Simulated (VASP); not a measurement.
# Sn (Immm) in VASP: a series of runs, part 2 of 2

VASP 6.6.1.

## (3) Electric field gradients, PBEsol (27.53 Å³/atom)

Contents of INCAR:

```
SYSTEM = Sn
PREC = Accurate
ENCUT = 520
EDIFF = 1E-8
ISMEAR = -1
SIGMA = 0.03
LREAL = .FALSE.
LASPH = .TRUE.
NELM = 100
ALGO = Normal
ISIF = 2
LWAVE = .FALSE.
LCHARG = .FALSE.
GGA = PS
LEFG = .TRUE.
NBANDS = 13
```

Contents of KPOINTS:

```
regular mesh
0
G
  16 16 16
  0 0 0
```

Contents of POSCAR:

```
Sn
1.0
   -1.7032045314      1.7515501800      2.3067389097
    1.7032045314     -1.7515501800      2.3067389097
    1.7032045314      1.7515501800     -2.3067389097
Sn
1
Direct
    0.0000000000      0.0000000000      0.0000000000
```

Potentials or basis: VASP PAW PBE potentials, release 64 (Sn_d).

Command:

```bash
cat potpaw_PBE.64/Sn_d/POTCAR > POTCAR
mpirun -np 1 vasp_std > vasp.out
```

OUTCAR:

```text
SYSTEM = Sn
   PREC = Accurate
   ENCUT = 520
   EDIFF = 1E-8
   ISMEAR = -1
   LREAL = .FALSE.
   LASPH = .TRUE.
   NELM = 100
   ISIF = 2
   GGA = PS

 ion  position               nearest neighbor table
   1  0.000  0.000  0.000-

  LATTYP: Found a body centered orthorhombic cell.
 ALAT       =     3.4064090628
 B/A-ratio  =     1.0283851104
 C/A-ratio  =     1.3543522620

  Lattice vectors:

 A1 = (  -1.7032045314,   1.7515501800,   2.3067389097)
[... 591 lines left out ...]
    total drift:                               -0.000000     -0.000000     -0.000000

  FREE ENERGIE OF THE ION-ELECTRON SYSTEM (eV)
  ---------------------------------------------------
  free  energy   TOTEN  =        -4.2280493365 eV

  energy  without entropy=       -4.2260825529  energy(sigma->0) =       -4.22706594

 Electric field gradients (V/A^2)
---------------------------------------------------------------------
 ion       V_xx      V_yy      V_zz      V_xy      V_xz      V_yz
---------------------------------------------------------------------
   1      -1.520    12.699   -11.179    -0.002    -0.001    -0.001
---------------------------------------------------------------------

 Electric field gradients after diagonalization (V/A^2)
 (convention: |V_zz| > |V_xx| > |V_yy|)
----------------------------------------------------------------------
 ion       V_xx      V_yy      V_zz     asymmetry (V_yy - V_xx)/ V_zz
----------------------------------------------------------------------
   1     -11.179    -1.520    12.699       0.761
----------------------------------------------------------------------

           NMR quadrupolar parameters

 Cq : quadrupolar parameter    Cq=e*Q*V_zz/h
 eta: asymmetry parameters     (V_yy - V_xx)/ V_zz
 Q  : nuclear electric quadrupole moment in mb (millibarn)
----------------------------------------------------------------------
 ion       Cq(MHz)       eta       Q (mb)
----------------------------------------------------------------------
   1       0.031       0.761       1.000
----------------------------------------------------------------------
```

stdout:

```text
POSCAR found type information on POSCAR Sn
 POSCAR found :  1 types and       1 ions
 scaLAPACK will be used
 -----------------------------------------------------------------------------
|                                                                             |
|                                                                             |
|     You enforced a specific xc type in the INCAR file but a different       |
|     I HOPE YOU KNOW WHAT YOU ARE DOING!                                     |
|                                                                             |
 -----------------------------------------------------------------------------

 LDA part: xc-table for (Slater+PW92), standard interpolation
 POSCAR, INCAR and KPOINTS ok, starting setup
 FFT: planning ... GRIDC
 FFT: planning ... GRID_SOFT
 FFT: planning ... GRID
 WAVECAR not read
 entering main loop
ion   1
```

Run time: 3.9 min. Hardware: 1 thread of Intel Xeon Platinum 8259CL at 2.50GHz (Skylake/Cascade Lake), shared host; peak memory 0.32 GiB.

What came out:

- Free energy: -4.2280 eV
- Pressure: -2.0 GPa
- Band gap on the k mesh: zero (bands 7 and 8 overlap by 9.42 eV)
- Largest electric field gradient by atom: Sn +12.7 V/Å²

Electric field gradients, principal values (V/Å²):
| atom | least | middle | greatest (by size) |
| --- | --- | --- | --- |
| 1 Sn | -1.520 | -11.179 | 12.699 |

Caveat: without QUAD_EFG the Cq values of the log hold for a quadrupole moment of 1 mb, not for the nuclei; the PAW data sets were made with another functional, which shifts forces and pressure a little; spin-orbit coupling is left out, which moves the levels of the heavy elements.

## (4) Electric field gradients, PBEsol (28.10 Å³/atom)

This run uses another cell than the first one, of 28.10 Å³/atom.

Contents of INCAR:

```
SYSTEM = Sn
  PREC = Accurate
  ENCUT = 520
  EDIFF = 1E-8
  ISMEAR = -1
  SIGMA = 0.03
  LREAL = .False.
  LASPH = .True.
  NELM = 80
  ALGO = Normal
  ISIF = 2
  LWAVE = .False.
  LCHARG = .False.
  GGA = PS
  LEFG = .True.
  NBANDS = 13
```

Contents of KPOINTS:

```
Automatic mesh
0
Gamma
  16 16 16
  0 0 0
```

Contents of POSCAR:

```
Sn
1.0
   -1.7149511408      1.7636302181      2.3226479567
    1.7149511408     -1.7636302181      2.3226479567
    1.7149511408      1.7636302181     -2.3226479567
Sn
1
Direct
    0.0000000000      0.0000000000      0.0000000000
```

Potentials or basis: VASP PAW PBE potentials, release 64 (Sn_d).

Command:

```bash
cat potpaw_PBE.64/Sn_d/POTCAR > POTCAR
mpirun -np 1 vasp_std > vasp.out
```

OUTCAR:

```text
SYSTEM = Sn
   PREC = Accurate
   ENCUT = 520
   EDIFF = 1E-8
   ISMEAR = -1
   LREAL = .False.
   LASPH = .True.
   NELM = 80
   ISIF = 2
   GGA = PS

 ion  position               nearest neighbor table
   1  0.000  0.000  0.000-

  LATTYP: Found a body centered orthorhombic cell.
 ALAT       =     3.4299022816
 B/A-ratio  =     1.0283851103
 C/A-ratio  =     1.3543522620

  Lattice vectors:

 A1 = (  -1.7149511408,   1.7636302181,   2.3226479567)
[... 591 lines left out ...]
    total drift:                               -0.000000     -0.000000     -0.000000

  FREE ENERGIE OF THE ION-ELECTRON SYSTEM (eV)
  ---------------------------------------------------
  free  energy   TOTEN  =        -4.2196189828 eV

  energy  without entropy=       -4.2176743490  energy(sigma->0) =       -4.21864667

 Electric field gradients (V/A^2)
---------------------------------------------------------------------
 ion       V_xx      V_yy      V_zz      V_xy      V_xz      V_yz
---------------------------------------------------------------------
   1      -1.210    12.430   -11.220    -0.001    -0.001    -0.001
---------------------------------------------------------------------

 Electric field gradients after diagonalization (V/A^2)
 (convention: |V_zz| > |V_xx| > |V_yy|)
----------------------------------------------------------------------
 ion       V_xx      V_yy      V_zz     asymmetry (V_yy - V_xx)/ V_zz
----------------------------------------------------------------------
   1     -11.220    -1.210    12.430       0.805
----------------------------------------------------------------------

           NMR quadrupolar parameters

 Cq : quadrupolar parameter    Cq=e*Q*V_zz/h
 eta: asymmetry parameters     (V_yy - V_xx)/ V_zz
 Q  : nuclear electric quadrupole moment in mb (millibarn)
----------------------------------------------------------------------
 ion       Cq(MHz)       eta       Q (mb)
----------------------------------------------------------------------
   1       0.030       0.805       1.000
----------------------------------------------------------------------
```

OSZICAR:

```text
N       E                     dE             d eps       ncg     rms          rms(c)
DAV:   1     0.796698578449E+02    0.79670E+02   -0.72087E+03 16635   0.158E+03
DAV:   2     0.141332623233E+01   -0.78257E+02   -0.75693E+02 17096   0.337E+02
DAV:   3    -0.412092918900E+01   -0.55343E+01   -0.55115E+01 19094   0.730E+01
DAV:   4    -0.423446319374E+01   -0.11353E+00   -0.11351E+00 19800   0.112E+01
DAV:   5    -0.423833580878E+01   -0.38726E-02   -0.38725E-02 21209   0.202E+00    0.125E+00
DAV:   6    -0.422403263912E+01    0.14303E-01   -0.15637E-02 20734   0.217E+00    0.668E-01
DAV:   7    -0.421986762333E+01    0.41650E-02   -0.85846E-03 20881   0.151E+00    0.109E-01
DAV:   8    -0.421961833844E+01    0.24928E-03   -0.68494E-04 19826   0.450E-01    0.189E-02
DAV:   9    -0.421961859764E+01   -0.25920E-06   -0.12597E-05 22658   0.429E-02    0.117E-02
DAV:  10    -0.421961899012E+01   -0.39248E-06   -0.10485E-06 19801   0.103E-02    0.684E-04
DAV:  11    -0.421961902730E+01   -0.37179E-07   -0.40403E-08 20266   0.284E-03    0.117E-04
DAV:  12    -0.421961898538E+01    0.41923E-07   -0.13456E-09 12798   0.545E-04    0.365E-05
DAV:  13    -0.421961898280E+01    0.25780E-08   -0.36201E-10 11638   0.242E-04
   1 F= -.42196190E+01 E0= -.42186467E+01  d E =-.194463E-02
```

Run time: 3.8 min. Hardware: 1 thread of Intel Xeon Platinum 8259CL at 2.50GHz (Skylake/Cascade Lake), shared host; peak memory 0.33 GiB.

Results:

```
Free energy                             : -4.2196 eV
Pressure                                : -2.9 GPa
Band gap on the k mesh                  : zero (bands 7 and 8 overlap by 9.21 eV)
Largest electric field gradient by atom : Sn +12.4 V/Å²
```

Electric field gradients, principal values (V/Å²):
| atom | least | middle | greatest (by size) |
| --- | --- | --- | --- |
| 1 Sn | -1.210 | -11.220 | 12.430 |

Caveat: without QUAD_EFG the Cq values of the log hold for a quadrupole moment of 1 mb, not for the nuclei; the PAW data sets were made with another functional, which shifts forces and pressure a little; spin-orbit coupling is left out, which moves the levels of the heavy elements.
